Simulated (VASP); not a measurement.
# Ta (I4/mmm) in VASP: notebook

The runs below take Ta through single point, with PBEsol.

Program: VASP 6.6.1. These are calculated values, not measurements. Logs are shortened: lines on timing, memory, paths and dates and some standing lists are left out, and cuts for length are marked.

**1. The cell of the first run**

Symmetry: I4/mmm, No. 139, tetragonal system. Conventional cell: a = 3.280 Å, b = 3.280 Å, c = 3.116 Å, α = 90.00°, β = 90.00°, γ = 90.00°. Within 3.7 Å of Ta (site symmetry 4/mmm) lie 14 Ta at 2.79 to 3.28 Å.

**2. Single point, PBEsol (normal strain along x +0.0000, normal strain along z -0.0500)**

Contents of INCAR:

```
ALGO = Normal ; EDIFF = 1E-6
ENCUT = 520 ; GGA = PS
ISIF = 2 ; ISMEAR = 0
LASPH = True ; LCHARG = False
LREAL = False ; LWAVE = False
NBANDS = 12 ; NELM = 100
PREC = Accurate ; SIGMA = 0.15
```

Contents of KPOINTS:

```
k-points
0
Gamma
  20 20 20
```

Contents of POSCAR:

```
Ta
1.0
   -1.6402286350      1.6402286350      1.5582172032
    1.6402286350     -1.6402286350      1.5582172032
    1.6402286350      1.6402286350     -1.5582172032
Ta
1
Direct
    0.0000000000      0.0000000000      0.0000000000
```

Potentials or basis: VASP PAW PBE potentials, release 64 (Ta_pv).

Launch:

```sh
> cat potpaw_PBE.64/Ta_pv/POTCAR > POTCAR
> mpirun -np 1 vasp_std > vasp.out
```

OUTCAR:

```text
EDIFF = 1E-6
   ENCUT = 520
   GGA = PS
   ISIF = 2
   ISMEAR = 0
   LASPH = True
   LREAL = False
   NELM = 100
   PREC = Accurate

 ion  position               nearest neighbor table
   1  0.000  0.000  0.000-

  LATTYP: Found a body centered tetragonal cell.
 ALAT       =     3.2804572700
 C/A-ratio  =     0.9500000000

  Lattice vectors:

 A1 = (  -1.6402286350,   1.6402286350,   1.5582172032)
 A2 = (   1.6402286350,  -1.6402286350,   1.5582172032)
 A3 = (   1.6402286350,   1.6402286350,  -1.5582172032)

Analysis of symmetry for initial positions (statically):
=====================================================================
 Subroutine PRICEL returns:
 Original cell was already a primitive cell.

 Routine SETGRP: Setting up the symmetry group for a
 body centered tetragonal supercell.

 Subroutine GETGRP returns: Found 16 space group operations
 (whereof 16 operations were pure point group operations)
 out of a pool of 16 trial point group operations.

The static configuration has the point symmetry D_4h.

Analysis of symmetry for dynamics (positions and initial velocities):
=====================================================================
 Subroutine PRICEL returns:
 Original cell was already a primitive cell.

 Routine SETGRP: Setting up the symmetry group for a
 body centered tetragonal supercell.

 Subroutine GETGRP returns: Found 16 space group operations
 (whereof 16 operations were pure point group operations)
 out of a pool of 16 trial point group operations.

The dynamic configuration has the point symmetry D_4h.

 Subroutine INISYM returns: Found 16 space group operations
 (whereof 16 operations are pure point group operations),
 and found     1 'primitive' translations

----------------------------------------------------------------------------------------

                                     Primitive cell

  volume of cell :      16.7686

  direct lattice vectors                    reciprocal lattice vectors
    -1.640228635  1.640228635  1.558217203     0.000000000  0.304835551  0.320879528
     1.640228635 -1.640228635  1.558217203     0.304835551  0.000000000  0.320879528
     1.640228635  1.640228635 -1.558217203     0.304835551  0.304835551  0.000000000

  length of vectors
     2.794412425  2.794412425  2.794412425     0.442592798  0.442592798  0.431102571

  position of ions in fractional coordinates (direct lattice)
     0.000000000  0.000000000  0.000000000

  ion indices of the primitive-cell ions
   primitive index   ion index
                 1           1

----------------------------------------------------------------------------------------

 KPOINTS: k-points

Automatic generation of k-mesh.
 Grid dimensions read from file:
 generate k-points for:   20   20   20

 Generating k-lattice:

  Cartesian coordinates                     Fractional coordinates (reciprocal lattice)
     0.000000000  0.015241778  0.016043976     0.050000000  0.000000000  0.000000000
     0.015241778  0.000000000  0.016043976     0.000000000  0.050000000  0.000000000
     0.015241778  0.015241778  0.000000000     0.000000000  0.000000000  0.050000000

  Length of vectors
     0.022129640  0.022129640  0.021555129

  Shift w.r.t. Gamma in fractional coordinates (k-lattice)
     0.000000000  0.000000000  0.000000000

 Subroutine IBZKPT returns following result:
 ===========================================

 Found    641 irreducible k-points:

 Following reciprocal coordinates:
            Coordinates               Weight
  0.000000  0.000000  0.000000      1.000000
  0.050000 -0.000000  0.000000      8.000000
  0.100000 -0.000000  0.000000      8.000000
  0.150000  0.000000  0.000000      8.000000
  0.200000 -0.000000  0.000000      8.000000
  0.250000  0.000000  0.000000      8.000000
[... 16 lines left out ...]
 -0.400000  0.050000 -0.000000     16.000000
 -0.350000  0.050000  0.000000     16.000000
 [... further k-points ...]
   k-points           NKPTS =    641   k-points in BZ     NKDIM =    641   number of bands    NBANDS=     12
   number of dos      NEDOS =    301   number of ions     NIONS =      1
   total plane-waves  NPLWV =  13824
   dimension x,y,z NGX =    24 NGY =   24 NGZ =   24
   dimension x,y,z NGXF=    48 NGYF=   48 NGZF=   48
   ions per type =               1
   NGX,Y,Z   is equivalent  to a cutoff of  14.28, 14.28, 14.28 a.u.
   NGXF,Y,Z  is equivalent  to a cutoff of  28.56, 28.56, 28.56 a.u.
 SYSTEM =  unknown system
   PREC   = accura    normal or accurate (medium, high low for compatibility)
   ISTART =      0    job   : 0-new  1-cont  2-samecut
   ICHARG =      2    charge: 1-file 2-atom 10-const
   ISPIN  =      1    spin polarized calculation?
   LNONCOLLINEAR =      F non collinear calculations
   LSORBIT =      F    spin-orbit coupling
   LASPH  =      T    aspherical Exc in radial PAW
   ENCUT  =  520.0 eV  38.22 Ry    6.18 a.u.   5.20  5.20  5.20*2*pi/ulx,y,z
   NELM   =    100;   NELMIN=  2; NELMDL= -5     # of ELM steps
   EDIFF  = 0.1E-05   stopping-criterion for ELM
   LREAL  =      F    real-space projection
   EDIFFG = 0.1E-04   stopping-criterion for IOM
   NSW    =      0    number of steps for IOM
   IBRION =     -1    ionic relax: 0-MD 1-quasi-New 2-CG
   NFREE  =      0    steps in history (QN), initial steepest desc. (CG)
   ISIF   =      2    stress and relaxation
   ISYM   =      2    0-nonsym 1-usesym 2-fastsym
   POTIM  = 0.5000    time-step for ionic-motion
   TEBEG  =    0.0;   TEEND  =   0.0 temperature during run
   PSTRESS=    0.0 pullay stress
   NELECT =      11.0000    total number of electrons
   NUPDOWN=      -1.0000    fix difference up-down
   EMIN   =  10.00;   EMAX   =-10.00  energy-range for DOS
   EFERMI =   0.00;   METHOD = LEGACY
   ISMEAR =     0;   SIGMA  =   0.15  broadening in eV -4-tet -1-fermi 0-gaus
   EFERMI_NEDOS =   21; number of points for ismear=-14 and -15
   IALGO  =     38    algorithm
   IMIX   =      4    mixing-type and parameters
     AMIX     =   0.40;   BMIX     =  1.00
     AMIX_MAG =   1.60;   BMIX_MAG =  1.00
  volume/ion in A,a.u.               =      16.77       113.16
  Fermi-wavevector in a.u.,A,eV,Ry     =   1.422460  2.688060 27.529935  2.023393
  Thomas-Fermi vector in A             =   2.543162
   LORBIT       =      0    0 simple, 1 ext, 2 COOP (PROOUT), +10 PAW based schemes
   GGA     = PS    functional components
   LHFCALC =     F    Hartree Fock is set to
   AEXX    =    0.0000 exact exchange contribution
   IVDW    =     0    specifies the selected vdW correction
   LEPSILON=     F    determine dielectric tensor
   LRPA    =     F    only Hartree local field effects (RPA)
 non-spin polarized calculation
 Gauss-broadening in eV      SIGMA  =   0.15
  energy-cutoff  :      520.00
  volume of cell :       16.77
 maximum number of plane-waves:       470
 NGX is ok and might be reduce to    24

 number of electron      11.0000001 magnetization

 Free energy of the ion-electron system (eV)
  ---------------------------------------------------
  ext. energy  EPLUGINS =         0.00000000
  ---------------------------------------------------
  free energy    TOTEN  =       -12.51102588 eV

  energy without entropy =      -12.49656521  energy(sigma->0) =      -12.50379554

 E-fermi :   5.9122     XC(G=0): -13.0984

 val. band max:        5.9121849824   @ k =  -0.2500   0.1000   0.0000
 cond. band min:       5.9140945616   @ k =  -0.2000   0.4500   0.2000
 fundamental gap:      0.0019095791
 Fermi energy:         5.9121980637

 k-point     1 :       0.0000    0.0000    0.0000
  band No.  band energies     occupation
      1     -26.8273      2.00000
      2     -26.8273      2.00000
      3     -26.8125      2.00000
      4      -2.2863      2.00000
      5       6.1687      0.01560
      6       6.8976      0.00000
      7       6.8976      0.00000
      8       9.6179      0.00000
      9      10.6413      0.00000
     10      20.8229      0.00000
     11      20.9912      0.00000
     12      20.9912      0.00000

 k-point     2 :       0.0500   -0.0000    0.0000
  band No.  band energies     occupation
      1     -26.8613      2.00000
      2     -26.8398      2.00000
      3     -26.8200      2.00000
      4      -2.1603      2.00000
      5       6.1825      0.01082
      6       6.8654      0.00000
      7       6.9170      0.00000
      8       9.5996      0.00000
      9      10.5255      0.00000
     10      20.8227      0.00000
     11      21.2143      0.00000
     12      21.2282      0.00000

 k-point     3 :       0.1000   -0.0000    0.0000
  band No.  band energies     occupation
      1     -26.9763      2.00000
      2     -26.8760      2.00000
      3     -26.8240      2.00000
      4      -1.7943      2.00000
      5       6.0921      0.08991
      6       6.7421      0.00000
      7       7.1235      0.00000
      8       9.5509      0.00000
      9      10.2958      0.00000
     10      20.8224      0.00000
     11      21.7366      0.00000
     12      21.8629      0.00000

 k-point     4 :       0.1500    0.0000    0.0000
  band No.  band energies     occupation
      1     -27.1530      2.00000
      2     -26.9319      2.00000
      3     -26.8289      2.00000
      4      -1.2254      2.00000
      5       5.8089      1.66988
      6       6.4842      0.00000
      7       7.6442      0.00000
      8       9.5228      0.00000
      9      10.1484      0.00000
     10      20.8215      0.00000
     11      22.1865      0.00000
     12      22.8852      0.00000

 k-point     5 :       0.2000   -0.0000    0.0000
  band No.  band energies     occupation
      1     -27.3694      2.00000
      2     -27.0015      2.00000
      3     -26.8348      2.00000
      4      -0.5216      2.00000
      5       5.4279      2.00000
      6       6.1326      0.03771
      7       8.4247      0.00000
      8       9.6054      0.00000
      9      10.1440      0.00000
     10      20.8199      0.00000
     11      22.2536      0.00000
     12      24.2175      0.00000
[... 228 lines left out ...]
      1     -28.2851      2.00000
      2     -27.3247      2.00000
      3     -26.8769      2.00000
      4       1.2872      2.00000
      5       3.9494      2.00000
      6       7.7662      0.00000
      7      10.1679      0.00000
      8      11.6215      0.00000
      9      14.4707      0.00000
     10      18.3453      0.00000
     11      18.9509      0.00000
     12      20.8539      0.00000

 k-point    22 :      -0.4500    0.0500    0.0000
  band No.  band energies     occupation
      1     -28.2201      2.00000
      2     -27.3014      2.00000
      3     -26.8734      2.00000
      4       1.3069      2.00000
      5       4.0495      2.00000
      6       7.2019      0.00000
      7      10.2570      0.00000
      8      11.3389      0.00000
      9      13.7421      0.00000
     10      18.6337      0.00000
     11      19.7737      0.00000
     12      20.8691      0.00000

 k-point    23 :      -0.4000    0.0500   -0.0000
  band No.  band energies     occupation
      1     -28.0967      2.00000
      2     -27.2563      2.00000
      3     -26.8682      2.00000
      4       1.2791      2.00000
      5       4.2407      2.00000
      6       6.4504      0.00000
      7      10.2764      0.00000
      8      10.9471      0.00000
      9      12.6125      0.00000
     10      19.2438      0.00000
     11      20.7366      0.00000
     12      21.2113      0.00000

 k-point    24 :      -0.3500    0.0500    0.0000
  band No.  band energies     occupation
      1     -27.9245      2.00000
      2     -27.1934      2.00000
      3     -26.8617      2.00000
      4       1.0745      2.00000
      5       4.5132      2.00000
      6       5.8836      1.21260
      7      10.0842      0.00000
      8      10.6336      0.00000
      9      11.3775      0.00000
     10      20.1099      0.00000
     11      20.8186      0.00000
     12      22.6215      0.00000

 [... further k-points ...]

------------------------ aborting loop because EDIFF is reached ----------------------------------------

  FORCE on cell =-STRESS in cart. coord.  units (eV):
  Direction    XX          YY          ZZ          XY          YZ          ZX
  --------------------------------------------------------------------------------------
  -------------------------------------------------------------------------------------
  Total        1.0798433      1.0798433      1.7940184      0.0000000     -0.0000000      0.0000000
  in kB      103.1750230    103.1750230    171.4117994      0.0000000     -0.0000000      0.0000000
  external PRESSURE =     125.9206151 kB  Pullay stress =       0.0000000 kB

 VOLUME and BASIS-vectors are now :
 -----------------------------------------------------------------------------
  energy-cutoff  :      520.00
  volume of cell :       16.77
      direct lattice vectors                 reciprocal lattice vectors
    -1.640228635  1.640228635  1.558217203     0.000000000  0.304835551  0.320879528
     1.640228635 -1.640228635  1.558217203     0.304835551  0.000000000  0.320879528
     1.640228635  1.640228635 -1.558217203     0.304835551  0.304835551  0.000000000

 POSITION                                       TOTAL-FORCE (eV/Angst)
 -----------------------------------------------------------------------------------
      0.00000      0.00000      0.00000         0.000000      0.000000     -0.000000
 -----------------------------------------------------------------------------------
    total drift:                                0.000000     -0.000000      0.000000

  FREE ENERGIE OF THE ION-ELECTRON SYSTEM (eV)
  ---------------------------------------------------
  free  energy   TOTEN  =       -12.5110258779 eV

  energy  without entropy=      -12.4965652097  energy(sigma->0) =      -12.50379554
```

Wall time 57 s (1 thread of Intel Xeon Platinum 8559C (Emerald Rapids), shared host); peak memory 0.25 GiB.

Results:

```yaml
Free_energy: -12.5110 eV
Pressure: 12.6 GPa
Band_gap_on_the_k_mesh: zero (an odd number of electrons rules out a gap without spin polarisation)
```

Levels at points of the mesh, in eV from the Fermi level:
```csv
k point,band 1,band 2,band 3,band 4,band 5,band 6,band 7,band 8,band 9,band 10
"(0.00, 0.00, 0.00)",-32.74,-32.74,-32.72,-8.20,0.26,0.99,0.99,3.71,4.73,14.91
"(0.50, 0.00, 0.00)",-34.22,-33.23,-32.77,-4.72,-2.01,2.12,4.28,5.70,8.55,12.24
"(0.50, 0.50, 0.00)",-34.23,-33.16,-32.72,-4.73,-1.26,1.70,3.53,4.97,8.42,12.48
"(0.50, 0.50, 0.50)",-33.81,-33.81,-33.65,-4.34,-4.18,7.38,7.38,7.62,8.90,8.90
```

Caveat: the cell differs from its parent crystal (normal strain along x +0.0000, normal strain along z -0.0500); the stress differs along the axes, from 10 to 17 GPa; the PAW data sets were made with another functional, which shifts forces and pressure a little; spin-orbit coupling is left out, which moves the levels of the heavy elements.

(Part 1 of 2 ends here.)
